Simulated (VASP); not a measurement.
# TiMo59S119 (a cell with a defect) in VASP: a series of runs, part 2 of 2

VASP 6.6.1. The steps go on from the part before.

**3. Single point, PBE**

INCAR

```
  PREC = Accurate
  ENCUT = 400
  EDIFF = 1E-6
  ISMEAR = -1
  SIGMA = 0.01
  LREAL = Auto
  LASPH = True
  NELM = 120
  ALGO = Normal
  ISIF = 2
  LWAVE = False
  LCHARG = False
  GGA = PE
  NELECT = 1550.0
  NBANDS = 871
  GGA_COMPAT = False
  LUSENCCL = False
```

KPOINTS

```
Automatic mesh
0
Gamma
  1 1 1
```

POSCAR

```
TiMo59S119
1.0
   15.6116446600      0.0000001400      0.0000000000
   -0.0000001500     16.2240970400      0.0000000000
    0.0000000000      0.0000000000     12.0827026900
Mo S Ti
59 119 1
Direct
   -0.0000782728      0.2214305050      0.2505192818
    0.0997165925      0.0552950949      0.2505201922
   -0.0000878180      0.1112395960      0.7505149496
    0.0998700057      0.2778884381      0.7505161082
    0.0010055368      0.5558767294      0.2505135711
    0.0988501271      0.3882926717      0.2505191163
[... 171 lines left out ...]
    0.9004626641      0.9440479083      0.1200786808
    0.6294074900      0.5389395102      0.2505016533
```

Potentials or basis: VASP PAW PBE potentials, release 64 (Mo_sv, S, Ti_sv).

The run is started by

```sh
$ cat potpaw_PBE.64/Mo_sv/POTCAR potpaw_PBE.64/S/POTCAR potpaw_PBE.64/Ti_sv/POTCAR > POTCAR
$ mpirun -np 1 vasp_gam > vasp.out
```

OUTCAR:

```text
PREC = Accurate
   ENCUT = 400
   EDIFF = 1E-6
   ISMEAR = -1
   LREAL = Auto
   LASPH = True
   NELM = 120
   ISIF = 2
   GGA = PE
   NELECT = 1550.0

 ion  position               nearest neighbor table
   1  1.000  0.221  0.251- 162 2.39 158 2.39  67 2.39  63 2.39  66 2.39  62 2.39  13 3.11  48 3.11
                             2 3.11  53 3.12   6 3.12  49 3.12
   2  0.100  0.055  0.251-  66 2.39  62 2.39  90 2.39  86 2.39  83 2.39  79 2.39  21 3.11  49 3.11
                             1 3.11  14 3.11   9 3.11  13 3.11
   3  1.000  0.111  0.751- 160 2.39 156 2.39  64 2.39  60 2.39  65 2.39  61 2.39  15 3.12   4 3.12
                            59 3.12  50 3.12  12 3.12  51 3.12
   4  0.100  0.278  0.751-  64 2.39  60 2.39  84 2.39  88 2.39  73 2.39  69 2.39  19 3.12  51 3.12
                             3 3.12   7 3.12  15 3.12  16 3.12
   5  0.001  0.556  0.251-  71 2.38  75 2.38 166 2.39 170 2.39  74 2.40  70 2.40  52 3.04  17 3.05
                            10 3.11  57 3.12   6 3.12  53 3.14
   6  0.099  0.388  0.251-  94 2.38  98 2.38  74 2.39  70 2.39  67 2.39  63 2.39  53 3.09   1 3.12
                             5 3.12  13 3.12  18 3.12  17 3.14
   7  1.000  0.445  0.751-  68 2.39  72 2.39  73 2.39  69 2.39 168 2.39 164 2.39  51 3.12  19 3.12
                            54 3.12   4 3.12   8 3.12  55 3.12
   8  0.100  0.611  0.751-  68 2.39  72 2.39  81 2.39  77 2.39  92 2.39  96 2.39  23 3.12  55 3.12
                            11 3.12   7 3.12  19 3.12  20 3.12
   9  0.000  0.889  0.251-  82 2.39  78 2.39  83 2.39  79 2.39 178 2.39 174 2.39  49 3.11  57 3.11
[... 218 lines left out ...]
 177  0.800  0.778  0.122-  56 2.39  45 2.39  57 2.40
 178  0.900  0.944  0.120-  56 2.39  49 2.39   9 2.39
 179  0.629  0.539  0.251- 122 2.18 145 2.33 141 2.33 146 2.33 142 2.33  52 2.77  41 2.78  30 3.17
                            45 3.18

  LATTYP: Found a simple orthorhombic cell.
 ALAT       =    12.0827026900
 B/A-ratio  =     1.2920656132
 C/A-ratio  =     1.3427539729

  Lattice vectors:

 A1 = (   0.0000000000,   0.0000000000,  12.0827026900)
 A2 = (  15.6116446600,   0.0000001400,   0.0000000000)
 A3 = (  -0.0000001500,  16.2240970400,   0.0000000000)

Analysis of symmetry for initial positions (statically):
=====================================================================
 Subroutine PRICEL returns:
 Original cell was already a primitive cell.

 Routine SETGRP: Setting up the symmetry group for a
 simple orthorhombic supercell.

 Subroutine GETGRP returns: Found  1 space group operations
 (whereof  1 operations were pure point group operations)
 out of a pool of  8 trial point group operations.

The static configuration has the point symmetry C_1 .

Analysis of symmetry for dynamics (positions and initial velocities):
=====================================================================
 Subroutine PRICEL returns:
 Original cell was already a primitive cell.

 Routine SETGRP: Setting up the symmetry group for a
 simple orthorhombic supercell.

 Subroutine GETGRP returns: Found  1 space group operations
 (whereof  1 operations were pure point group operations)
 out of a pool of  8 trial point group operations.

The dynamic configuration has the point symmetry C_1 .

 Subroutine INISYM returns: Found  1 space group operations
 (whereof  1 operations are pure point group operations),
 and found     1 'primitive' translations
[... 19 lines left out ...]
     0.099870006  0.277888438  0.750516108
     0.001005537  0.555876729  0.250513571
     0.098850127  0.388292672  0.250519116
[... 103 lines left out ...]
     0.399514283  0.111842708  0.380875961
     0.499580871  0.277995066  0.379129663
   k-points           NKPTS =      1   k-points in BZ     NKDIM =      1   number of bands    NBANDS=    871
   number of dos      NEDOS =    301   number of ions     NIONS =    179
   total plane-waves  NPLWV = 933120
   dimension x,y,z NGX =   108 NGY =  108 NGZ =   80
   dimension x,y,z NGXF=   216 NGYF=  216 NGZF=  160
   ions per type =              59 119   1
   NGX,Y,Z   is equivalent  to a cutoff of  11.50, 11.07, 11.01 a.u.
   NGXF,Y,Z  is equivalent  to a cutoff of  23.00, 22.13, 22.01 a.u.
 SYSTEM =  unknown system
   PREC   = accura    normal or accurate (medium, high low for compatibility)
   ISTART =      0    job   : 0-new  1-cont  2-samecut
   ICHARG =      2    charge: 1-file 2-atom 10-const
   ISPIN  =      1    spin polarized calculation?
   LNONCOLLINEAR =      F non collinear calculations
   LSORBIT =      F    spin-orbit coupling
   LASPH  =      T    aspherical Exc in radial PAW
   ENCUT  =  400.0 eV  29.40 Ry    5.42 a.u.  25.46 26.46 19.70*2*pi/ulx,y,z
   NELM   =    120;   NELMIN=  2; NELMDL= -5     # of ELM steps
   EDIFF  = 0.1E-05   stopping-criterion for ELM
   LREAL  =      T    real-space projection
   EDIFFG = 0.1E-04   stopping-criterion for IOM
   NSW    =      0    number of steps for IOM
   IBRION =     -1    ionic relax: 0-MD 1-quasi-New 2-CG
   NFREE  =      0    steps in history (QN), initial steepest desc. (CG)
   ISIF   =      2    stress and relaxation
   ISYM   =      2    0-nonsym 1-usesym 2-fastsym
   POTIM  = 0.5000    time-step for ionic-motion
   TEBEG  =    0.0;   TEEND  =   0.0 temperature during run
   PSTRESS=    0.0 pullay stress
   NELECT =    1550.0000    total number of electrons
   NUPDOWN=      -1.0000    fix difference up-down
   EMIN   =  10.00;   EMAX   =-10.00  energy-range for DOS
   EFERMI =   0.00;   METHOD = LEGACY
   ISMEAR =    -1;   SIGMA  =   0.01  broadening in eV -4-tet -1-fermi 0-gaus
   EFERMI_NEDOS =   21; number of points for ismear=-14 and -15
   IALGO  =     38    algorithm
   IMIX   =      4    mixing-type and parameters
     AMIX     =   0.40;   BMIX     =  1.00
     AMIX_MAG =   1.60;   BMIX_MAG =  1.00
  volume/ion in A,a.u.               =      17.10       115.38
  Fermi-wavevector in a.u.,A,eV,Ry     =   1.304951  2.466000 23.169332  1.702898
  Thomas-Fermi vector in A             =   2.435853
   LORBIT       =      0    0 simple, 1 ext, 2 COOP (PROOUT), +10 PAW based schemes
   GGA     = PE    functional components
   LHFCALC =     F    Hartree Fock is set to
   AEXX    =    0.0000 exact exchange contribution
   IVDW    =     0    specifies the selected vdW correction
   LEPSILON=     F    determine dielectric tensor
   LRPA    =     F    only Hartree local field effects (RPA)
 non-spin polarized calculation
  energy-cutoff  :      400.00
  volume of cell :     3060.37
 maximum number of plane-waves:     27791
 NGX is ok and might be reduce to   108
   NGX = 51   NGY = 53   NGZ = 39

 number of electron    1550.0000393 magnetization

 Free energy of the ion-electron system (eV)
  ---------------------------------------------------
  ext. energy  EPLUGINS =         0.00000000
  ---------------------------------------------------
  free energy    TOTEN  =     -1307.61117145 eV

  energy without entropy =    -1307.61107452  energy(sigma->0) =    -1307.61112299

 E-fermi :   7.8280     XC(G=0): -11.0505

 val. band max:        7.7454534601   @ k =   0.0000   0.0000   0.0000
 cond. band min:       7.9104282292   @ k =   0.0000   0.0000   0.0000
 fundamental gap:      0.1649747691
 Fermi energy:         7.8279518619

 k-point     1 :       0.0000    0.0000    0.0000
  band No.  band energies     occupation
      1     -53.5329      2.00000
      2     -53.5040      2.00000
      3     -53.4857      2.00000
      4     -53.4419      2.00000
      5     -53.4338      2.00000
      6     -53.4306      2.00000
[... 779 lines left out ...]
    786       9.0736      0.00000
    787       9.1211      0.00000
 [bands above 787 left out]

------------------------ aborting loop because EDIFF is reached ----------------------------------------

  FORCE on cell =-STRESS in cart. coord.  units (eV):
  Direction    XX          YY          ZZ          XY          YZ          ZX
  --------------------------------------------------------------------------------------
  -------------------------------------------------------------------------------------
  Total      122.4111104    123.7936457     55.9076727      0.4042092     -0.0001371     -0.0026283
  in kB       64.0852581     64.8090497     29.2690559      0.2116136     -0.0000717     -0.0013760
  external PRESSURE =      52.7211212 kB  Pullay stress =       0.0000000 kB

 VOLUME and BASIS-vectors are now :
 -----------------------------------------------------------------------------
  energy-cutoff  :      400.00
  volume of cell :     3060.37
      direct lattice vectors                 reciprocal lattice vectors
    15.611644660  0.000000140  0.000000000     0.064054750  0.000000001 -0.000000000
    -0.000000150 16.224097040  0.000000000    -0.000000001  0.061636712  0.000000000
     0.000000000  0.000000000 12.082702690     0.000000000 -0.000000000  0.082762940

 POSITION                                       TOTAL-FORCE (eV/Angst)
 -----------------------------------------------------------------------------------
     15.61042      3.59251      3.02695        -0.000325      0.002675     -0.000111
      1.55674      0.89711      3.02696         0.003544      0.003616      0.000328
     15.61027      1.80476      9.06825         0.000852      0.001013     -0.000233
      1.55913      4.50849      9.06826         0.000993      0.000489     -0.000085
      0.01570      9.01860      3.02688        -0.003129     -0.005526      0.000272
      1.54321      6.29970      3.02695        -0.000194      0.002985      0.000013
[... 171 lines left out ...]
     14.05770     15.31633      1.45087         0.003178     -0.000012      0.012644
      9.82609      8.74381      3.02674        -0.010156     -0.007019     -0.000616
 -----------------------------------------------------------------------------------
    total drift:                                0.004674      0.000203     -0.009036

  FREE ENERGIE OF THE ION-ELECTRON SYSTEM (eV)
  ---------------------------------------------------
  free  energy   TOTEN  =     -1307.6111714544 eV

  energy  without entropy=    -1307.6110745229  energy(sigma->0) =    -1307.61112299
```

Run time: 7 min. Hardware: 1 × NVIDIA H100 80GB with 1 thread of AMD EPYC 7R13 (Zen 3), shared host; peak memory 2.5 GiB.

What came out:

| Quantity | Value |
| --- | --- |
| Free energy | -1307.6112 eV |
| Largest force | 0.036 eV/Å |

Levels at points of the mesh, in eV from the Fermi level:
| k point | band 773 | band 774 | band 775 | band 776 | band 777 | band 778 |
| --- | --- | --- | --- | --- | --- | --- |
| (0.00, 0.00, 0.00) | -0.45 | -0.14 | -0.08 | 0.08 | 0.19 | 0.66 |

Caveat: the k points lie up to 0.52 Å⁻¹ apart; the cell carries a net charge on a neutralising background, which shifts energy and pressure; the cell is charged against a uniform background, so pressure and absolute levels hang on convention.
